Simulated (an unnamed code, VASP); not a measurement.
**Two plane-wave programs on Ga2O3**

File INCAR:

```
SYSTEM = Ga2O3
PREC = Accurate
ENCUT = 520
EDIFF = 1E-8
ISMEAR = -1
SIGMA = 0.02
LREAL = .FALSE.
LASPH = .TRUE.
NELM = 80
ALGO = Normal
ISIF = 2
LWAVE = .FALSE.
LCHARG = .FALSE.
GGA = CA
LEFG = .TRUE.
NBANDS = 55
KPAR = 4
```

File KPOINTS:

```
Automatic mesh
0
G
  10 10 6
  0 0 0
```

The input POSCAR:

```
Ga2O3
1.0
    6.1070000000     -1.5185500000      0.0000000000
    6.1070000000      1.5185500000      0.0000000000
   -1.3859888959      0.0000000000      5.6300087380
Ga O
4 6
Direct
    0.0911833854      0.0911833854      0.7953103732
    0.9088166146      0.9088166146      0.2046896268
    0.6595088908      0.6595088908      0.3127354657
    0.3404911092      0.3404911092      0.6872645343
    0.1689536157      0.1689536157      0.1084335272
    0.8310463843      0.8310463843      0.8915664728
    0.1722026499      0.1722026499      0.5603133890
    0.8277973501      0.8277973501      0.4396866110
    0.4967068351      0.4967068351      0.2537038787
    0.5032931649      0.5032931649      0.7462961213
```

Input for the unnamed code:

```yaml
crystal:
  lattice:
    - [6.107, -1.51855, 0.0]
    - [6.107, 1.51855, 0.0]
    - [-1.3859888959, 0.0, 5.630008738]
  atoms:
    - { symbol: Ga, position: [0.0911833854, 0.0911833854, 0.7953103732] }
    - { symbol: Ga, position: [0.9088166146, 0.9088166146, 0.2046896268] }
    - { symbol: Ga, position: [0.6595088908, 0.6595088908, 0.3127354657] }
    - { symbol: Ga, position: [0.3404911092, 0.3404911092, 0.6872645343] }
    - { symbol: O, position: [0.1689536157, 0.1689536157, 0.1084335272] }
    - { symbol: O, position: [0.8310463843, 0.8310463843, 0.8915664728] }
    - { symbol: O, position: [0.1722026499, 0.1722026499, 0.560313389] }
    - { symbol: O, position: [0.8277973501, 0.8277973501, 0.439686611] }
    - { symbol: O, position: [0.4967068351, 0.4967068351, 0.2537038787] }
    - { symbol: O, position: [0.5032931649, 0.5032931649, 0.7462961213] }
kpoints:
  mp_grid: { grid: [10, 10, 6] }
scf:
  occupations: { method: fermi_dirac, width: 0.02 }
hamiltonian:
  xc: lda
  pseudopotentials: { kind: paw }
output:
  forces: true
  stress: true
  populations: true
  efg:
    quadrupole_moments_barn: { Ga: 0.107, O: -0.02558 }
    contact_densities: true
```

Alike in both runs: task electric field gradients; functional LDA; k mesh 10 × 10 × 6; occupations fermi-dirac, width 0.02 eV; no spin polarisation.

|  | VASP | unnamed code |
| --- | --- | --- |
| version | VASP 6.6.1 | unnamed code |
| potentials or method | VASP PAW LDA potentials, release 64 (Ga_d, O) | plane-wave PAW, scalar-relativistic |
| plane-wave cutoff (eV) | 520 | 420 |
| valence electrons in the cell | 88 | 88 |

```csv
,VASP,unnamed code,unnamed code less VASP
gap on the k mesh at the Fermi level (eV),2.28,2.27,-0.008
pressure (GPa),-3.5,-5.2,-1.71
"traceless stress, the component that is largest in VASP (GPa)",0.14,0.17,+0.030
rms of the force components (eV/Å),0.068,0.086,+0.0181
size of Vzz on the site where it differs most (V/Å²),32.4,35.9,+3.50
```

LDA's correlation is that of Perdew and Zunger in VASP and of Perdew and Wang (1992) in the unnamed code. Atom by atom the forces differ by 0.027 eV/Å (rms over components). One of these differences is far larger than is usual between the two programs; its cause wasn't traced.

Cost of the runs:

- unnamed code: 12 s of wall time on 4 threads of an AMD EPYC 9R14 (Zen 4), started by `dft run input.yaml --threads 4 --pin off --max-ram 8192MiB --backend cpu --events-out ev --progress --plain --runs-dir out`.

Each time is that of a single run on a host shared with other jobs, which can slow it. A run may also have computed things that aren't shown. The unnamed code was a development build.
